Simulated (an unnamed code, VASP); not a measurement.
Two plane-wave programs on Ga4AsP3

```
CELL_PARAMETERS angstrom
5.56378 0.00000 0.00000
0.00000 5.56378 0.00000
0.00000 0.00000 5.56378
ATOMIC_POSITIONS crystal
Ga 0.74550 0.74550 0.74550
Ga 0.74550 0.25450 0.25450
Ga 0.25450 0.74550 0.25450
Ga 0.25450 0.25450 0.74550
P 0.50000 0.50000 0.00000
P 0.50000 0.00000 0.50000
P 0.00000 0.50000 0.50000
As 0.00000 0.00000 0.00000
```

Alike in both runs: functional PBE; k mesh 6 × 6 × 6; occupations gaussian, width 0.02 eV; no spin polarisation.

The unnamed code relaxed the structure, and its values are those at the end. VASP's run is a single point on that final structure, the one shown.

|  | VASP | unnamed code |
| --- | --- | --- |
| version | VASP 6.6.1 | unnamed code |
| potentials or method | VASP PAW PBE potentials, release 64 (Ga_d, P, As) | scalar-relativistic, plane waves, PAW |
| plane-wave cutoff (eV) | 520 | 420 |
| valence electrons in the cell | 72 | 82 |

The unnamed code gave:

- gap on the k mesh at the Fermi level (eV): 1.16
- least direct gap on the mesh (eV): 1.16
- pressure (GPa): 0.0
- rms of the force components (eV/Å): 0.004

Problem. What did VASP give for the same quantities?

Solution. gap on the k mesh at the Fermi level (eV): 1.16; least direct gap on the mesh (eV): 1.16; pressure (GPa): 0.1; rms of the force components (eV/Å): 0.001.

VASP's potentials hold 72 valence electrons a cell and the unnamed code's 82, so a difference there can come from the potentials and not from the codes.

Cost of the runs:

|  | unnamed code | VASP |
| --- | --- | --- |
| wall time | 28 s | not given |
| run on | 1 thread | 1 core |
| processor | Intel Xeon 6975P-C (Granite Rapids) | Intel Xeon 6975P-C (Granite Rapids) |
| launch command | `dft run input.yaml --threads 1 --pin off --max-ram 2560MiB --backend cpu --events-out ev --progress --plain --runs-dir out` | `mpirun -np 1 vasp_std > vasp.out` |

Each time is that of a single run on a shared host, so it is rough. The unnamed code's time covers its whole relaxation, of 3 steps. The unnamed code was a development build.
